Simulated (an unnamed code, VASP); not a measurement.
## One calculation of Na2H3, two programs

```
Na H
1.0
     1.66231    0.95973    5.86872
    -1.66231    0.95973    5.86872
     0.00000   -1.91947    5.86872
Na H
2 3
Direct
  0.41361 0.41361 0.41361
  0.58639 0.58639 0.58639
  0.00000 0.00000 0.00000
  0.16871 0.16871 0.16871
  0.83129 0.83129 0.83129
```

Alike in both runs: functional PBE; k mesh 12 × 12 × 12; occupations gaussian, width 0.1 eV; no spin polarisation.

The unnamed code relaxed the structure, and its values are those at the end. VASP's run is a single point on that final structure, the one shown.

|  | VASP | unnamed code |
| --- | --- | --- |
| version | VASP 6.6.1 | unnamed code |
| potentials or method | VASP PAW PBE potentials, release 64 (Na_pv, H) | scalar-relativistic, plane waves, PAW |
| plane-wave cutoff (eV) | 520 | 420 |
| valence electrons in the cell | 17 | 21 |

|  | VASP | unnamed code | unnamed code less VASP |
| --- | --- | --- | --- |
| gap on the k mesh at the Fermi level (eV) | none | none | - |
| pressure (GPa) | 0.0 | 0.0 | +0.06 |

A gap of «none» marks a metal or a gap that the smearing closes. VASP's potentials hold 17 valence electrons a cell and the unnamed code's 21, so a difference there can come from the potentials and not from the codes.

Time and hardware:

- unnamed code: 48 s of wall time on 1 thread of an Intel Xeon Platinum 8259CL (Skylake/Cascade Lake), started by `dft run input.yaml --threads 1 --pin off --max-ram 2560MiB --backend cpu --events-out ev --progress --plain --runs-dir out`.

Each run was timed once on a host shared with other jobs, which can slow it. The unnamed code's time covers its whole relaxation, of 4 steps. The unnamed code was a development build. These times show the scale of the cost.
